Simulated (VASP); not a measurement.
A run of VASP 6.6.1:

Contents of POSCAR:

```
Eu
1.0
   -2.2853562998      2.2853562998      2.2853562998
    2.2853562998     -2.2853562998      2.2853562998
    2.2853562998      2.2853562998     -2.2853562998
Eu
1
Direct
    0.0000000000      0.0000000000      0.0000000000
```

File INCAR.step1:

```
PREC = Accurate ; ENCUT = 520
ISMEAR = -1 ; SIGMA = 0.05
LREAL = False ; LASPH = True
NELM = 150 ; ISPIN = 2
MAGMOM = 7.31 ; LMAXMIX = 6
NBANDS = 18 ; GGA = PE
ALGO = Normal ; EDIFF = 1E-4
LWAVE = True ; LCHARG = False
```

The input INCAR.step2:

```
PREC = Accurate ; ENCUT = 520
EDIFF = 1E-6 ; ISMEAR = -1
SIGMA = 0.05 ; LREAL = False
LASPH = True ; NELM = 150
ALGO = Normal ; ISIF = 2
LWAVE = False ; LCHARG = True
ISPIN = 2 ; MAGMOM = 7.31
LORBIT = 11 ; LMAXMIX = 6
METAGGA = R2SCAN ; LMIXTAU = True
LELF = True ; LVHAR = True
NBANDS = 18 ; ISTART = 1
```

KPOINTS

```
Automatic mesh
0
Gamma
  13 13 13
```

Potentials or basis: VASP PAW PBE potentials, release 64 (Eu).

Run with:

```bash
$ cat potpaw_PBE.64/Eu/POTCAR > POTCAR
$ cp INCAR.step1 INCAR
$ mpirun -np 1 vasp_std > vasp.out
$ cp INCAR.step2 INCAR
$ mpirun -np 1 vasp_std > vasp.out
```

Hardware: 1 thread of Intel(R) Xeon(R) 6975P-C (Granite Rapids), with other jobs on the host.

Problem. Estimate the wall time of this run.

Solution. Run time: 5.6 min on 1 thread of Intel(R) Xeon(R) 6975P-C (Granite Rapids), with other jobs on the host, peak memory 0.29 GiB. Counts: k points 84.
